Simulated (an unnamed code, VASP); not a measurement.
# One calculation of Na, two programs

```
Na
1.0
     3.88001    0.00000    0.00000
    -1.94001    3.36019    0.00000
     0.00000    0.00000    6.06169
Na
2
Direct
  0.33333 0.66667 0.25000
  0.66667 0.33333 0.75000
```

Change from the starting cell: strain +0.030 along x and y, -0.015 along z, atoms carried along.

Alike in both runs: task single point; functional PBEsol; k mesh 12 × 12 × 8; occupations gaussian, width 0.15 eV; no spin polarisation.

|  | VASP | unnamed code |
| --- | --- | --- |
| version | VASP 6.6.1 | unnamed code |
| potentials or method | VASP PAW PBE potentials, release 64 (Na_pv) | scalar-relativistic, plane waves, PAW |
| plane-wave cutoff (eV) | 520 | 420 |
| valence electrons in the cell | 14 | 18 |

|  | VASP | unnamed code | unnamed code less VASP |
| --- | --- | --- | --- |
| gap on the k mesh at the Fermi level (eV) | none | none | - |
| pressure (GPa) | -0.5 | -0.6 | -0.03 |
| traceless stress, the component that is largest in VASP (GPa) | 0.23 | 0.24 | +0.001 |

VASP's potentials were made for PBE, not for PBEsol. A gap of «none» marks a metal or a gap that the smearing closes. VASP's potentials hold 14 valence electrons a cell and the unnamed code's 18, so a difference there can come from the potentials and not from the codes.

Cost of the runs:

- unnamed code: 6.6 s of wall time on 1 thread of an Arm Neoverse N1, started by `dft run input.yaml --threads 1 --pin off --max-ram 2560MiB --backend cpu --events-out ev --progress --plain --runs-dir out`.

Each time is that of a single run on a host shared with other jobs, which can slow it. A run may also have computed things that aren't shown. The unnamed code was a development build.
